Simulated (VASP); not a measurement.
# As3Se (P6/mmm) in VASP: relaxation of cell and atoms with PBE

Aim: the relaxation of cell and atoms of As3Se with PBE.

Everything below comes from runs of VASP 6.6.1. Logs are shortened: lines on timing, memory, paths and dates and some standing lists are left out, and cuts for length are marked.

## 1. The cell of the first run

The structure is hexagonal, space group P6/mmm (No. 191). Conventional cell: a = 4.831 Å, b = 4.831 Å, c = 5.099 Å, α = 90.00°, β = 90.00°, γ = 120.00°. As (site symmetry 6/mmm) has 2 Se at 2.55 Å within 3.4 Å. Within 3.8 Å of As (site symmetry -6m2) lie 9 As at 2.79 to 3.78 Å and 3 Se at 2.79 Å. Within 3.4 Å of Se (site symmetry 6/mmm) lie 8 As at 2.55 to 2.79 Å.

The cell was generated, and may not be a known phase.

## 2. Relaxation of cell and atoms, PBE

Contents of INCAR:

```
SYSTEM = As3Se
PREC = Accurate
ENCUT = 500
EDIFF = 1E-7
ISMEAR = 0
SIGMA = 0.2
LREAL = .FALSE.
LASPH = .TRUE.
NELM = 120
ALGO = Normal
ISIF = 3
LWAVE = .FALSE.
LCHARG = .FALSE.
GGA = PE
IBRION = 2
NSW = 36
EDIFFG = -0.08
GGA_COMPAT = .FALSE.
NELMIN = 4
```

Contents of KPOINTS:

```
Automatic mesh
0
G
  5 5 4
  0 0 0
```

Contents of POSCAR:

```
As3Se
1.0
    4.8310377000      0.0000000000      0.0000000000
   -2.4155188500      4.1838013700      0.0000000000
    0.0000000000      0.0000000000      5.0986585800
As Se
3 1
Direct
    0.0000000000      0.0000000000      0.5000000000
    0.3333333300      0.6666666700      0.0000000000
    0.6666666700      0.3333333300      0.0000000000
    0.0000000000      0.0000000000      0.0000000000
```

Potentials or basis: VASP PAW PBE potentials, release 64 (As, Se).

On the command line:

```bash
$ cat potpaw_PBE.64/As/POTCAR potpaw_PBE.64/Se/POTCAR > POTCAR
$ mpirun -np 1 vasp_std > vasp.out
```

OUTCAR:

```text
SYSTEM = As3Se
   PREC = Accurate
   ENCUT = 500
   EDIFF = 1E-7
   ISMEAR = 0
   LREAL = .FALSE.
   LASPH = .TRUE.
   NELM = 120
   ISIF = 3
   GGA = PE
   IBRION = 2
   NSW = 36
   EDIFFG = -0.08
   NELMIN = 4

 ion  position               nearest neighbor table
   1  0.000  0.000  0.500-   4 2.55   4 2.55
   2  0.333  0.667  0.000-   3 2.79   4 2.79   3 2.79   4 2.79   4 2.79   3 2.79
   3  0.667  0.333  0.000-   2 2.79   4 2.79   2 2.79   4 2.79   4 2.79   2 2.79
   4  0.000  0.000  0.000-   1 2.55   1 2.55   3 2.79   2 2.79   2 2.79   3 2.79   3 2.79   2 2.79

  LATTYP: Found a hexagonal cell.
 ALAT       =     4.8310377000
 C/A-ratio  =     1.0553961481

  Lattice vectors:

 A1 = (   4.8310377000,   0.0000000000,   0.0000000000)
 A2 = (  -2.4155188500,   4.1838013700,   0.0000000000)
 A3 = (   0.0000000000,   0.0000000000,   5.0986585800)

Analysis of symmetry for initial positions (statically):
=====================================================================
 Subroutine PRICEL returns:
 Original cell was already a primitive cell.

 Routine SETGRP: Setting up the symmetry group for a
 hexagonal supercell.

 Subroutine GETGRP returns: Found 24 space group operations
 (whereof 24 operations were pure point group operations)
 out of a pool of 24 trial point group operations.

The static configuration has the point symmetry D_6h.

Analysis of symmetry for dynamics (positions and initial velocities):
=====================================================================
 Subroutine PRICEL returns:
 Original cell was already a primitive cell.

 Routine SETGRP: Setting up the symmetry group for a
 hexagonal supercell.

 Subroutine GETGRP returns: Found 24 space group operations
 (whereof 24 operations were pure point group operations)
 out of a pool of 24 trial point group operations.

The dynamic configuration has the point symmetry D_6h.

 Subroutine INISYM returns: Found 24 space group operations
 (whereof 24 operations are pure point group operations),
 and found     1 'primitive' translations

----------------------------------------------------------------------------------------

                                     Primitive cell

  volume of cell :     103.0546

  direct lattice vectors                    reciprocal lattice vectors
     4.831037700  0.000000000  0.000000000     0.206994866  0.119508542  0.000000000
    -2.415518850  4.183801370  0.000000000     0.000000000  0.239017083  0.000000000
     0.000000000  0.000000000  5.098658580     0.000000000  0.000000000  0.196130018

  length of vectors
     4.831037700  4.831037696  5.098658580     0.239017083  0.239017083  0.196130018

  position of ions in fractional coordinates (direct lattice)
     0.000000000  0.000000000  0.500000000
     0.333333330  0.666666670  0.000000000
     0.666666670  0.333333330  0.000000000
     0.000000000  0.000000000  0.000000000

  ion indices of the primitive-cell ions
   primitive index   ion index
                 1           1
                 2           2
                 3           3
                 4           4

----------------------------------------------------------------------------------------

 KPOINTS: Automatic mesh

Automatic generation of k-mesh.
 Grid dimensions read from file:
 generate k-points for:    5    5    4
[... 66 lines left out ...]
   NUPDOWN=      -1.0000    fix difference up-down
   EMIN   =  10.00;   EMAX   =-10.00  energy-range for DOS
   EFERMI =   0.00;   METHOD = LEGACY
   ISMEAR =     0;   SIGMA  =   0.20  broadening in eV -4-tet -1-fermi 0-gaus
   EFERMI_NEDOS =   21; number of points for ismear=-14 and -15
   IALGO  =     38    algorithm
   IMIX   =      4    mixing-type and parameters
     AMIX     =   0.40;   BMIX     =  1.00
     AMIX_MAG =   1.60;   BMIX_MAG =  1.00
  volume/ion in A,a.u.               =      25.76       173.86
  Fermi-wavevector in a.u.,A,eV,Ry     =   0.963368  1.820501 12.627261  0.928078
  Thomas-Fermi vector in A             =   2.092907
   LORBIT       =      0    0 simple, 1 ext, 2 COOP (PROOUT), +10 PAW based schemes
   GGA     = PE    functional components
   LHFCALC =     F    Hartree Fock is set to
   AEXX    =    0.0000 exact exchange contribution
   IVDW    =     0    specifies the selected vdW correction
   LEPSILON=     F    determine dielectric tensor
   LRPA    =     F    only Hartree local field effects (RPA)
 conjugate gradient relaxation of ions
 non-spin polarized calculation
 Gauss-broadening in eV      SIGMA  =   0.20
  energy-cutoff  :      500.00
  volume of cell :      103.05
 maximum number of plane-waves:      2634
 NGX is ok and might be reduce to    36

--------------------------------------- Ionic step        1  -------------------------------------------

 number of electron      21.0000000 magnetization

 Free energy of the ion-electron system (eV)
  ---------------------------------------------------
  ext. energy  EPLUGINS =         0.00000000
  ---------------------------------------------------
  free energy    TOTEN  =       -13.80239908 eV

  energy without entropy =      -13.70594049  energy(sigma->0) =      -13.75416978

------------------------ aborting loop because EDIFF is reached ----------------------------------------

  FORCE on cell =-STRESS in cart. coord.  units (eV):
  Direction    XX          YY          ZZ          XY          YZ          ZX
  --------------------------------------------------------------------------------------
  -------------------------------------------------------------------------------------
  Total        1.1735633      1.1735633      0.8110633     -0.0000000      0.0000000      0.0000000
  in kB       18.2452446     18.2452445     12.6095018     -0.0000000      0.0000000      0.0000000
  external PRESSURE =      16.3666636 kB  Pullay stress =       0.0000000 kB

 VOLUME and BASIS-vectors are now :
 -----------------------------------------------------------------------------
  energy-cutoff  :      500.00
  volume of cell :      103.05
      direct lattice vectors                 reciprocal lattice vectors
     4.831037700  0.000000000  0.000000000     0.206994866  0.119508542  0.000000000
    -2.415518850  4.183801370  0.000000000     0.000000000  0.239017083  0.000000000
     0.000000000  0.000000000  5.098658580     0.000000000  0.000000000  0.196130018

 POSITION                                       TOTAL-FORCE (eV/Angst)
 -----------------------------------------------------------------------------------
      0.00000      0.00000      2.54933         0.000000      0.000000     -0.000000
     -0.00000      2.78920      0.00000         0.000000      0.000000      0.000000
      2.41552      1.39460      0.00000        -0.000000     -0.000000     -0.000000
      0.00000      0.00000      0.00000         0.000000      0.000000     -0.000000
 -----------------------------------------------------------------------------------
    total drift:                               -0.000000      0.000000     -0.000000

  FREE ENERGIE OF THE ION-ELECTRON SYSTEM (eV)
  ---------------------------------------------------
  free  energy   TOTEN  =       -13.8023990798 eV

  energy  without entropy=      -13.7059404867  energy(sigma->0) =      -13.75416978

--------------------------------------- Ionic step        2  -------------------------------------------

 number of electron      20.9999999 magnetization

 Free energy of the ion-electron system (eV)
  ---------------------------------------------------
  ext. energy  EPLUGINS =         0.00000000
  ---------------------------------------------------
  free energy    TOTEN  =       -13.81821377 eV

  energy without entropy =      -13.71642178  energy(sigma->0) =      -13.76731778

 E-fermi :   3.1475     XC(G=0):  -8.9717

 val. band max:        3.1304637017   @ k =   0.2000   0.2000   0.0000
 cond. band min:       3.1500550883   @ k =   0.4000   0.0000   0.5000
 fundamental gap:      0.0195913867
 Fermi energy:         3.1474810611

 k-point     1 :       0.0000    0.0000    0.0000
  band No.  band energies     occupation
      1     -12.2990      2.00000
      2      -7.5968      2.00000
      3      -5.8109      2.00000
      4      -5.0703      2.00000
      5      -3.0920      2.00000
      6      -1.8323      2.00000
      7      -1.8323      2.00000
      8      -0.5108      2.00000
      9      -0.5108      2.00000
     10       2.0537      2.00000
     11       3.6435      0.00045
     12       3.6435      0.00045
     13       4.4842      0.00000
     14       7.4461      0.00000
[... 224 lines left out ...]
      1     -11.1813      2.00000
      2      -8.5254      2.00000
      3      -7.6090      2.00000
      4      -7.4825      2.00000
      5      -1.7772      2.00000
      6       0.1033      2.00000
      7       0.7198      2.00000
      8       1.0531      2.00000
      9       1.0782      2.00000
     10       2.1057      2.00000
     11       3.4394      0.03902
     12       3.7196      0.00005
     13       4.2949      0.00000
     14       5.3787      0.00000

------------------------ aborting loop because EDIFF is reached ----------------------------------------

  FORCE on cell =-STRESS in cart. coord.  units (eV):
  Direction    XX          YY          ZZ          XY          YZ          ZX
  --------------------------------------------------------------------------------------
  -------------------------------------------------------------------------------------
  Total       -0.2326806     -0.2326806     -0.1514697      0.0000000     -0.0000000      0.0000000
  in kB       -3.4831163     -3.4831163     -2.2674277      0.0000000     -0.0000000      0.0000000
  external PRESSURE =      -3.0778867 kB  Pullay stress =       0.0000000 kB

 VOLUME and BASIS-vectors are now :
 -----------------------------------------------------------------------------
  energy-cutoff  :      500.00
  volume of cell :      107.03
      direct lattice vectors                 reciprocal lattice vectors
     4.899415977  0.000000000  0.000000000     0.204105960  0.117840631 -0.000000000
    -2.449707988  4.243018694  0.000000000     0.000000000  0.235681262 -0.000000000
     0.000000000  0.000000000  5.148533463     0.000000000 -0.000000000  0.194230067

 POSITION                                       TOTAL-FORCE (eV/Angst)
 -----------------------------------------------------------------------------------
      0.00000      0.00000      2.57427         0.000000     -0.000000      0.000000
     -0.00000      2.82868      0.00000        -0.000000      0.000000     -0.000000
      2.44971      1.41434      5.14853         0.000000     -0.000000      0.000000
      0.00000      0.00000      5.14853         0.000000     -0.000000      0.000000
 -----------------------------------------------------------------------------------
    total drift:                               -0.000000      0.000000      0.000000

  FREE ENERGIE OF THE ION-ELECTRON SYSTEM (eV)
  ---------------------------------------------------
  free  energy   TOTEN  =       -13.8182137727 eV

  energy  without entropy=      -13.7164217826  energy(sigma->0) =      -13.76731778

 reached required accuracy - stopping structural energy minimisation
```

Wall time 45 s (1 thread of Intel Xeon (Emerald Rapids), shared host); peak memory 0.22 GiB.

Results:

| Item | Value |
| --- | --- |
| Free energy | -13.8182 eV |
| Relaxed volume | 26.76 Å³/atom |
| Relaxed cell | a = 4.899 Å, b = 4.899 Å, c = 5.149 Å, α = 90.00°, β = 90.00°, γ = 120.00° |
| Space group after relaxing (to 0.1 Å) | P6/mmm (No. 191) |
| Energy gained by relaxing | 4.0 meV/atom |
| Ionic steps | 2 |
| Pressure after relaxing | -0.3 GPa |
| Band gap on the k mesh | zero (an odd number of electrons rules out a gap without spin polarisation) |

Step by step:
| step | energy change (eV) | largest force (eV/Å) | pressure (GPa) | volume (Å³) |
| --- | --- | --- | --- | --- |
| 1 | 0.0000 | 0.0000 | 1.64 | 103.05 |
| 2 | -0.0158 | 0.0000 | -0.31 | 107.03 |

Final structure:
```
As Se
1.0
     4.89942    0.00000    0.00000
    -2.44971    4.24302    0.00000
     0.00000    0.00000    5.14853
As Se
3 1
Direct
  0.00000 0.00000 0.50000
  0.33333 0.66667 0.00000
  0.66667 0.33333 0.00000
  0.00000 0.00000 0.00000
```

Levels at points of the mesh, in eV from the Fermi level:
```tsv
k point	band 8	band 9	band 10	band 11	band 12	band 13
(0.00, 0.00, 0.00)	-3.66	-3.66	-1.09	0.50	0.50	1.34
(0.00, 0.00, 0.50)	-3.61	-2.63	-0.54	-0.51	-0.51	0.07
```

Caveat: an odd number of electrons without spin polarisation forces a metal; a magnetic or distorted state may lie lower.
